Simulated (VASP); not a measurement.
Write the native input for VASP 6.6.1 that does the following.

- Task: single point
- Functional: PBE
- Potentials or basis: VASP PAW PBE potentials, release 64 (Al, Cu)
- Cutoff: 520 eV
- k mesh: 18 × 18 × 2
- Occupations: gaussian, width 0.1 eV
- Spin: no spin polarisation
- Dipole correction: no
- k mesh for the DOS: 27 × 27 × 3
- Occupations for the DOS: tetrahedron
- Further INCAR settings: ALGO = Fast; EDIFF = 1e-06; NBANDS = 50

The system is Al2Cu3.

```
CELL_PARAMETERS angstrom
2.69808 0.00000 0.00000
-1.34904 2.33661 0.00000
0.00000 0.00000 21.71667
ATOMIC_POSITIONS crystal
Al 0.33333 0.66667 0.05737
Al 0.33333 0.66667 0.82991
Al 0.66667 0.33333 0.17009
Al 0.66667 0.33333 0.94263
Cu 0.33333 0.66667 0.26574
Cu 0.33333 0.66667 0.45331
Cu 0.33333 0.66667 0.63999
Cu 0.66667 0.33333 0.36001
Cu 0.66667 0.33333 0.54669
Cu 0.66667 0.33333 0.73426
```

One way to write it, as run:

POSCAR

```
Al2Cu3
1.0
    2.6980838725      0.0000000000      0.0000000000
   -1.3490419363      2.3366091752      0.0000000000
    0.0000000000      0.0000000000     21.7166669626
Al Cu
4 6
Direct
    0.3333333333      0.6666666667      0.0573696206
    0.3333333333      0.6666666667      0.8299111950
    0.6666666667      0.3333333333      0.1700888050
    0.6666666667      0.3333333333      0.9426303794
    0.3333333333      0.6666666667      0.2657354210
    0.3333333333      0.6666666667      0.4533115809
    0.3333333333      0.6666666667      0.6399889369
    0.6666666667      0.3333333333      0.3600110631
    0.6666666667      0.3333333333      0.5466884191
    0.6666666667      0.3333333333      0.7342645790
```

INCAR.step1

```
  PREC = Accurate
  ENCUT = 520
  EDIFF = 1E-6
  ISMEAR = 0
  SIGMA = 0.1
  LREAL = F
  LASPH = T
  NELM = 80
  ALGO = Fast
  ISIF = 2
  LWAVE = F
  LCHARG = T
  LMAXMIX = 4
  GGA = PE
  NBANDS = 50
```

KPOINTS.step1

```
Automatic mesh
0
Gamma
  18 18 2
```

INCAR.step2

```
  PREC = Accurate
  ENCUT = 520
  EDIFF = 1E-6
  ISMEAR = -5
  SIGMA = 0.1
  LREAL = F
  LASPH = T
  NELM = 80
  ALGO = Fast
  ISIF = 2
  LWAVE = F
  LCHARG = F
  LMAXMIX = 4
  GGA = PE
  LORBIT = 11
  NBANDS = 50
  NEDOS = 2001
  ICHARG = 11
```

KPOINTS.step2

```
Automatic mesh
0
Gamma
  27 27 3
```

Potentials or basis: VASP PAW PBE potentials, release 64 (Al, Cu).

Command:

```sh
$ cat potpaw_PBE.64/Al/POTCAR potpaw_PBE.64/Cu/POTCAR > POTCAR
$ cp INCAR.step1 INCAR
$ cp KPOINTS.step1 KPOINTS
$ mpirun -np 1 vasp_std > vasp.out
$ cp INCAR.step2 INCAR
$ cp KPOINTS.step2 KPOINTS
$ mpirun -np 1 vasp_std > vasp.out
```

Results of the run:

```json
{
  "Valence electrons inside the program's atomic spheres": "Al 0.80, 0.81 (each value once); Cu 9.96, 9.93 (each value once)"
}
```

Wall time 17 min on 1 thread of Intel(R) Xeon(R) 6975P-C (Granite Rapids) (shared host), peak memory 0.99 GiB.
